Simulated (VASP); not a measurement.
A run of VASP 6.6.1 is set up as follows.

File INCAR:

```
SYSTEM = Nd2Y2Cl
ALGO     = Normal         ! electronic algorithm
EDIFF    = 1E-6           ! SCF threshold, eV
ENCUT    = 500            ! plane-wave cutoff, eV
GGA      = PE             ! functional
GGA_COMPAT= .False.      
ISIF     = 2              ! what is computed and relaxed
ISMEAR   = 0              ! smearing method
LASPH    = .True.         ! aspherical terms in the spheres
LCHARG   = .False.        ! write CHGCAR
LMAXMIX  = 6              ! l up to which the mixer works
LREAL    = .False.        ! projectors in reciprocal space
LWAVE    = .False.        ! write WAVECAR
NBANDS   = 34             ! bands
NELM     = 200            ! most SCF steps
PREC     = Accurate       ! precision mode
SIGMA    = 0.1            ! smearing width, eV
```

File KPOINTS:

```
k-points
0
Gamma
  6 6 2
  0 0 0
```

POSCAR

```
Nd2Y2Cl
1.0
    3.7376160192      0.0000000000      0.0000000000
   -1.8688080096      3.2368704222      0.0000000000
    0.0000000000      0.0000000000     12.8400682569
Nd Y Cl
2 2 1
Direct
    0.3333333333      0.6666666667      0.3274882755
    0.6666666667      0.3333333333      0.6725117245
    0.3333333333      0.6666666667      0.8902815608
    0.6666666667      0.3333333333      0.1097184392
    0.0000000000      0.0000000000      0.5000000000
```

Potentials or basis: VASP PAW PBE potentials, release 64 (Nd_3, Y_sv, Cl), 4f in core.

Command:

```sh
$ cat potpaw_PBE.64/Nd_3/POTCAR potpaw_PBE.64/Y_sv/POTCAR potpaw_PBE.64/Cl/POTCAR > POTCAR
$ mpirun -np 1 vasp_std > vasp.out
```

(1) Predict the band gap on the k mesh.

(2) Predict the largest force.

(3) What does it give for the pressure?

## Answers

(1) zero (an odd number of electrons rules out a gap without spin polarisation).

(2) 0.083 eV/Å.

(3) 0.2 GPa.

Caveat: spin-orbit coupling is left out, which moves the levels of the heavy elements; the 4f electrons are frozen in the core, so they carry no moment and show no levels; an odd number of electrons without spin polarisation forces a metal; a magnetic or distorted state may lie lower; the run has no spin polarisation.

The PBE single point behind this (5 atoms in its input) needed 45 s of wall time on one MPI rank of Intel Xeon 6975P-C (Granite Rapids). The host was shared with other jobs.
